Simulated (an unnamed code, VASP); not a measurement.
## Si in VASP and in the unnamed code

```xyz
4
Lattice="-3.3020 3.3020 1.9078 3.3020 -3.3020 1.9078 3.3020 3.3020 -1.9078" Properties=species:S:1:pos:R:3 pbc="T T T"
Si    1.1808    1.1808    0.0000
Si    2.1212    2.1212    1.9078
Si    2.1212   -2.1212    1.9078
Si   -2.1212    2.1212    1.9078
```

Alike in both runs: functional LDA; k mesh 8 × 8 × 8; occupations gaussian, width 0.01 eV; no spin polarisation.

The unnamed code relaxed the structure, and its values are those at the end. VASP's run is a single point on that final structure, the one shown.

|  | VASP | unnamed code |
| --- | --- | --- |
| version | VASP 6.6.1 | unnamed code |
| potentials or method | VASP PAW LDA potentials, release 64 (Si) | scalar-relativistic, plane waves, PAW |
| plane-wave cutoff (eV) | 500 | 420 |
| valence electrons in the cell | 16 | 16 |

|  | VASP | unnamed code | unnamed code less VASP |
| --- | --- | --- | --- |
| gap on the k mesh at the Fermi level (eV) | 0.15 | 0.15 | 0.000 |
| least direct gap on the mesh (eV) | 0.27 | 0.27 | +0.004 |
| pressure (GPa) | 0.0 | 0.0 | -0.05 |

The unnamed code warns that its potentials were made for another functional, while VASP's fit it. LDA's correlation is that of Perdew and Zunger in VASP and of Perdew and Wang (1992) in the unnamed code.

Run times:

|  | VASP | unnamed code |
| --- | --- | --- |
| wall time | not given | 75 s |
| run on | 1 core | 2 threads |
| processor | Intel Xeon 8259CL | Intel Xeon at 2.6 GHz (Ice Lake) |
| launch command | `mpirun -np 1 vasp_std > vasp.out` | `dft run input.yaml --threads 2 --pin off --max-ram 6144MiB --backend cpu --events-out ev --progress --plain --runs-dir out` |

Each time is that of a single run on a shared host, so it is rough. The unnamed code's time covers its whole relaxation, of 6 steps. The unnamed code was a development build.
